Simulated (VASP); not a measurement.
# Ga16HN16 (a cell with a defect) in VASP: a series of runs

Ga16HN16 (a cell with a defect) is run at these levels: PBE; tasks: single point.

Program: VASP 6.6.1. These are calculated values, not measurements. Logs are shortened: lines on timing, memory, paths and dates and some standing lists are left out, and cuts for length are marked.

**1. The cell of the first run**

The cell holds a defect, 33 atoms: a = 6.437 Å, b = 6.437 Å, c = 10.487 Å, α = 90.00°, β = 90.00°, γ = 120.00°.

**2. Single point, PBE**

Input file INCAR:

```
SYSTEM = Ga16HN16
PREC     = Accurate       ! precision mode
ENCUT    = 520            ! plane-wave cutoff, eV
EDIFF    = 1E-6           ! SCF threshold, eV
ISMEAR   = -1             ! smearing method
SIGMA    = 0.01           ! smearing width, eV
LREAL    = Auto         
LASPH    = .True.         ! aspherical terms in the spheres
NELM     = 120            ! most SCF steps
ALGO     = Normal         ! electronic algorithm
ISIF     = 2              ! what is computed and relaxed
LWAVE    = .False.        ! write WAVECAR
LCHARG   = .True.         ! write CHGCAR
GGA      = PE             ! functional
LELF     = .True.         ! ELF
LVHAR    = .True.       
NELECT   = 288.0        
NBANDS   = 166            ! bands
GGA_COMPAT= .False.
```

Input file KPOINTS:

```
regular mesh
0
Gamma
  1 1 1
  0 0 0
```

Input file POSCAR:

```
Ga16HN16
1.0
    6.4372426900      0.0000000000      0.0000000000
   -3.2186213500      5.5748157000      0.0000000000
    0.0000000000      0.0000000000     10.4870679900
Ga N H
16 16 1
Direct
    0.3351312121      0.1668708079      0.2473122137
    0.1600681903      0.3245255265      0.5008487601
    0.3201938296      0.1594022202      0.7452754199
    0.1523536662      0.3417275301      0.9998692685
    0.3028881223      0.6507492257      0.2720832937
    0.1600682378      0.8341531362      0.5008485694
    0.3293395392      0.6639751337      0.7451596583
    0.1523527995      0.8092358999      0.9998695546
    0.8442378271      0.1777838144      0.2485602270
    0.6569978243      0.3278038411      0.4935927759
    0.8242040404      0.1682227809      0.7458592819
    0.6426154525      0.3206129308      1.0004306266
    0.8442380254      0.6650639590      0.2485601316
    0.6695829035      0.8340964527      0.5035432215
    0.8242039134      0.6545913258      0.7458591865
    0.6705335280      0.8345716254      0.9789228038
    0.3240277914      0.1613192343      0.4323688951
    0.1844987838      0.3577321848      0.1915549706
    0.2976009836      0.1481058827      0.9689535731
    0.1582048610      0.3293335778      0.6861450700
    0.3335827999      0.6660968182      0.4506434977
    0.1844985949      0.8253770613      0.1915551613
    0.3360223750      0.6673169483      0.9320357234
    0.1582043599      0.8274818843      0.6861448793
    0.8285447117      0.1620505589      0.4332063075
    0.6645954824      0.3316023523      0.1884517200
    0.8208638247      0.1745171594      0.9290956261
    0.6496486222      0.3241291008      0.6787868646
    0.8285441312      0.6651036015      0.4332063075
    0.8161880695      0.9073989657      0.1461235878
    0.8208632953      0.6449560297      0.9290955307
    0.6657993369      0.8322047310      0.6888283748
   -0.0083846380     -0.0048884127      0.1067862820
```

Potentials or basis: VASP PAW PBE potentials, release 64 (Ga_d, N, H).

Started as:

```sh
$ cat potpaw_PBE.64/Ga_d/POTCAR potpaw_PBE.64/N/POTCAR potpaw_PBE.64/H/POTCAR > POTCAR
$ mpirun -np 1 vasp_gam > vasp.out
```

OUTCAR:

```text
SYSTEM = Ga16HN16
   PREC = Accurate
   ENCUT = 520
   EDIFF = 1E-6
   ISMEAR = -1
   LREAL = Auto
   LASPH = .True.
   NELM = 120
   ISIF = 2
   GGA = PE
   NELECT = 288.0

 ion  position               nearest neighbor table
   1  0.335  0.167  0.247-  26 1.94  17 1.94  22 2.00  18 2.00
   2  0.160  0.325  0.501-  20 1.94  17 1.96  21 1.98  25 1.98
   3  0.320  0.159  0.745-  20 1.95  24 1.95  28 1.96  19 2.35
   4  0.152  0.342  1.000-  19 1.92  23 1.95  27 1.99  18 2.02
   5  0.303  0.651  0.272-  18 1.85  22 1.85  21 1.88
   6  0.160  0.834  0.501-  24 1.94  17 1.96  21 1.98  29 1.98
   7  0.329  0.664  0.745-  23 1.96  20 1.97  24 1.97  32 1.97
   8  0.152  0.809  1.000-  19 1.92  23 1.95  31 1.99  22 2.02
   9  0.844  0.178  0.249-  25 1.94  26 1.96  30 1.98  18 1.99
  10  0.657  0.328  0.494-  28 1.94  17 1.96  29 1.98  25 1.98
  11  0.824  0.168  0.746-  27 1.92  20 1.96  32 1.97  28 1.97
[... 19 lines left out ...]
  31  0.821  0.645  0.929-  15 1.92  12 1.96  16 1.97   8 1.99
  32  0.666  0.832  0.689-  14 1.94   7 1.97  15 1.97  11 1.97
  33  0.992  0.995  0.107-  30 1.06

  LATTYP: Found a hexagonal cell.
 ALAT       =     6.4372426900
 C/A-ratio  =     1.6291242221

  Lattice vectors:

 A1 = (   6.4372426900,   0.0000000000,   0.0000000000)
 A2 = (  -3.2186213500,   5.5748157000,   0.0000000000)
 A3 = (   0.0000000000,   0.0000000000,  10.4870679900)

Analysis of symmetry for initial positions (statically):
=====================================================================
 Subroutine PRICEL returns:
 Original cell was already a primitive cell.

 Routine SETGRP: Setting up the symmetry group for a
 hexagonal supercell.

 Subroutine GETGRP returns: Found  2 space group operations
 (whereof  1 operations were pure point group operations)
 out of a pool of 24 trial point group operations.

The static configuration has the point symmetry C_1 .
 The point group associated with its full space group is C_1h.

Analysis of symmetry for dynamics (positions and initial velocities):
=====================================================================
 Subroutine PRICEL returns:
 Original cell was already a primitive cell.

 Routine SETGRP: Setting up the symmetry group for a
 hexagonal supercell.

 Subroutine GETGRP returns: Found  2 space group operations
 (whereof  1 operations were pure point group operations)
 out of a pool of 24 trial point group operations.

The dynamic configuration has the point symmetry C_1 .
 The point group associated with its full space group is C_1h.

 Subroutine INISYM returns: Found  2 space group operations
 (whereof  1 operations are pure point group operations),
 and found     1 'primitive' translations

----------------------------------------------------------------------------------------

                                     Primitive cell

  volume of cell :     376.3436

  direct lattice vectors                    reciprocal lattice vectors
     6.437242690  0.000000000  0.000000000     0.155346015  0.089689064  0.000000000
    -3.218621350  5.574815700  0.000000000     0.000000000  0.179378127  0.000000000
     0.000000000  0.000000000 10.487067990     0.000000000  0.000000000  0.095355537

  length of vectors
     6.437242690  6.437242693 10.487067990     0.179378127  0.179378127  0.095355537

  position of ions in fractional coordinates (direct lattice)
     0.335131212  0.166870808  0.247312214
     0.160068190  0.324525526  0.500848760
     0.320193830  0.159402220  0.745275420
     0.152353666  0.341727530  0.999869268
     0.302888122  0.650749226  0.272083294
     0.160068238  0.834153136  0.500848569
[... 25 lines left out ...]
     0.665799337  0.832204731  0.688828375
     0.991615362  0.995111587  0.106786282

  ion indices of the primitive-cell ions
   primitive index   ion index
                 1           1
                 2           2
                 3           3
                 4           4
                 5           5
                 6           6
[... 25 lines left out ...]
                32          32
                33          33

----------------------------------------------------------------------------------------

 KPOINTS: regular mesh

Automatic generation of k-mesh.
 Grid dimensions read from file:
 generate k-points for:    1    1    1

 Generating k-lattice:

  Cartesian coordinates                     Fractional coordinates (reciprocal lattice)
     0.155346015  0.089689064  0.000000000     1.000000000 -0.000000000  0.000000000
     0.000000000  0.179378127  0.000000000     0.000000000  1.000000000  0.000000000
     0.000000000  0.000000000  0.095355537     0.000000000  0.000000000  1.000000000

  Length of vectors
     0.179378127  0.179378127  0.095355537

  Shift w.r.t. Gamma in fractional coordinates (k-lattice)
     0.000000000  0.000000000  0.000000000

 Subroutine IBZKPT returns following result:
 ===========================================

 Found      1 irreducible k-points:

 Following reciprocal coordinates:
            Coordinates               Weight
  0.000000  0.000000  0.000000      1.000000
   k-points           NKPTS =      1   k-points in BZ     NKDIM =      1   number of bands    NBANDS=    166
   number of dos      NEDOS =    301   number of ions     NIONS =     33
   total plane-waves  NPLWV = 184320
   dimension x,y,z NGX =    48 NGY =   48 NGZ =   80
   dimension x,y,z NGXF=    96 NGYF=   96 NGZF=  160
   ions per type =              16  16   1
   NGX,Y,Z   is equivalent  to a cutoff of  12.40, 12.40, 12.68 a.u.
   NGXF,Y,Z  is equivalent  to a cutoff of  24.79, 24.79, 25.36 a.u.
 SYSTEM =  Ga16HN16
   PREC   = accura    normal or accurate (medium, high low for compatibility)
   ISTART =      0    job   : 0-new  1-cont  2-samecut
   ICHARG =      2    charge: 1-file 2-atom 10-const
   ISPIN  =      1    spin polarized calculation?
   LNONCOLLINEAR =      F non collinear calculations
   LSORBIT =      F    spin-orbit coupling
   LASPH  =      T    aspherical Exc in radial PAW
   ENCUT  =  520.0 eV  38.22 Ry    6.18 a.u.  11.97 11.97 19.50*2*pi/ulx,y,z
   NELM   =    120;   NELMIN=  2; NELMDL= -5     # of ELM steps
   EDIFF  = 0.1E-05   stopping-criterion for ELM
   LREAL  =      T    real-space projection
   EDIFFG = 0.1E-04   stopping-criterion for IOM
   NSW    =      0    number of steps for IOM
   IBRION =     -1    ionic relax: 0-MD 1-quasi-New 2-CG
   NFREE  =      0    steps in history (QN), initial steepest desc. (CG)
   ISIF   =      2    stress and relaxation
   ISYM   =      2    0-nonsym 1-usesym 2-fastsym
   POTIM  = 0.5000    time-step for ionic-motion
   TEBEG  =    0.0;   TEEND  =   0.0 temperature during run
   PSTRESS=    0.0 pullay stress
   NELECT =     288.0000    total number of electrons
   NUPDOWN=      -1.0000    fix difference up-down
   EMIN   =  10.00;   EMAX   =-10.00  energy-range for DOS
   EFERMI =   0.00;   METHOD = LEGACY
   ISMEAR =    -1;   SIGMA  =   0.01  broadening in eV -4-tet -1-fermi 0-gaus
   EFERMI_NEDOS =   21; number of points for ismear=-14 and -15
   IALGO  =     38    algorithm
   IMIX   =      4    mixing-type and parameters
     AMIX     =   0.40;   BMIX     =  1.00
     AMIX_MAG =   1.60;   BMIX_MAG =  1.00
  volume/ion in A,a.u.               =      11.40        76.96
  Fermi-wavevector in a.u.,A,eV,Ry     =   1.497422  2.829717 30.507965  2.242272
  Thomas-Fermi vector in A             =   2.609312
   LORBIT       =      0    0 simple, 1 ext, 2 COOP (PROOUT), +10 PAW based schemes
   GGA     = PE    functional components
   LHFCALC =     F    Hartree Fock is set to
   AEXX    =    0.0000 exact exchange contribution
   IVDW    =     0    specifies the selected vdW correction
   LEPSILON=     F    determine dielectric tensor
   LRPA    =     F    only Hartree local field effects (RPA)
 non-spin polarized calculation
  energy-cutoff  :      520.00
  volume of cell :      376.34
 maximum number of plane-waves:      5057
 NGX is ok and might be reduce to    48
   NGX = 23   NGY = 23   NGZ = 39

 number of electron     287.9999978 magnetization

 Free energy of the ion-electron system (eV)
  ---------------------------------------------------
  ext. energy  EPLUGINS =         0.00000000
  ---------------------------------------------------
  free energy    TOTEN  =      -189.79049611 eV

  energy without entropy =     -189.79049611  energy(sigma->0) =     -189.79049611

 E-fermi :   5.6207     XC(G=0): -11.4434

 val. band max:        5.3559327663   @ k =   0.0000   0.0000   0.0000
 cond. band min:       6.6147215035   @ k =   0.0000   0.0000   0.0000
 fundamental gap:      1.2587887372
 Fermi energy:         5.6207466069

 k-point     1 :       0.0000    0.0000    0.0000
  band No.  band energies     occupation
      1     -11.2276      2.00000
      2     -10.3965      2.00000
      3     -10.1014      2.00000
      4     -10.0140      2.00000
      5      -9.9967      2.00000
      6      -9.9239      2.00000
[... 148 lines left out ...]
    155      10.0517      0.00000
    156      10.2236      0.00000
 [bands above 156 left out]

------------------------ aborting loop because EDIFF is reached ----------------------------------------

  FORCE on cell =-STRESS in cart. coord.  units (eV):
  Direction    XX          YY          ZZ          XY          YZ          ZX
  --------------------------------------------------------------------------------------
  -------------------------------------------------------------------------------------
  Total        6.0812520      7.6852564    -11.1626838     -1.3891086     -0.0825920     -0.1430585
  in kB       25.8892279     32.7178280    -47.5220016     -5.9137412     -0.3516125     -0.6090316
  external PRESSURE =       3.6950181 kB  Pullay stress =       0.0000000 kB

 VOLUME and BASIS-vectors are now :
 -----------------------------------------------------------------------------
  energy-cutoff  :      520.00
  volume of cell :      376.34
      direct lattice vectors                 reciprocal lattice vectors
     6.437242690  0.000000000  0.000000000     0.155346015  0.089689064  0.000000000
    -3.218621350  5.574815700  0.000000000     0.000000000  0.179378127  0.000000000
     0.000000000  0.000000000 10.487067990     0.000000000  0.000000000  0.095355537

 POSITION                                       TOTAL-FORCE (eV/Angst)
 -----------------------------------------------------------------------------------
      1.62023      0.93027      2.59358         0.077162      0.044550      0.165204
     -0.01413      1.80917      5.25243         0.042584     -0.008012      0.103501
      1.54811      0.88864      7.81575        -0.013126     -0.007578      0.650403
     -0.11915      1.90507     10.48570         0.256637     -0.127486     -0.107438
     -0.14475      3.62781      2.85336        -0.083286     -0.048085     -0.095168
     -1.65442      4.65025      5.25243         0.014353      0.040885      0.103501
[... 25 lines left out ...]
      1.60736      4.63939      7.22379        -0.003001     -0.001733     -0.019292
      3.18038      5.54756      1.11987        -1.165879     -0.673121      0.899107
 -----------------------------------------------------------------------------------
    total drift:                                0.048161     -0.086759     -0.006506

  FREE ENERGIE OF THE ION-ELECTRON SYSTEM (eV)
  ---------------------------------------------------
  free  energy   TOTEN  =      -189.7904961134 eV

  energy  without entropy=     -189.7904961134  energy(sigma->0) =     -189.79049611
```

It took 2.6 min on 1 thread of Intel Xeon Platinum 8375C at 2.90GHz (Ice Lake), shared host; peak memory 0.41 GiB.

Results:

```yaml
Free_energy: -189.7905 eV
Largest_force: 1.619 eV/Å
```

Forces on the atoms (eV/Å):
```
Ga   0.077  0.045  0.165
Ga   0.043 -0.008  0.104
Ga  -0.013 -0.008  0.650
Ga   0.257 -0.127 -0.107
Ga  -0.083 -0.048 -0.095
Ga   0.014  0.041  0.104
Ga  -0.023 -0.013  0.001
Ga   0.018  0.286 -0.107
Ga  -0.046  0.064  0.060
Ga  -0.013 -0.008  0.145
Ga   0.027  0.029 -0.010
Ga   0.102  0.059 -0.163
Ga   0.033 -0.072  0.060
Ga  -0.008 -0.005  0.002
Ga   0.039  0.009 -0.010
Ga  -0.040 -0.023 -0.185
N    0.019  0.011  0.027
N    0.073 -0.069 -0.096
N    0.522  0.301 -1.282
N    0.015  0.009  0.005
N   -0.002 -0.001 -0.113
N   -0.023  0.098 -0.096
N    0.001  0.001  0.047
N    0.016  0.008  0.005
N    0.007  0.006 -0.013
N   -0.008 -0.005 -0.074
N    0.160  0.001  0.005
N   -0.007 -0.004  0.083
N    0.008  0.003 -0.013
N   -0.076 -0.044  0.018
N    0.081  0.138  0.005
N   -0.003 -0.002 -0.019
H   -1.166 -0.673  0.899
```

Caveat: the k points lie up to 1.13 Å⁻¹ apart, too coarse for converged energies, forces and pressures; the cell carries a net charge on a neutralising background, which shifts energy and pressure; the cell is charged against a uniform background, so pressure and absolute levels hang on convention.

(Continued in part 2 of 2.)
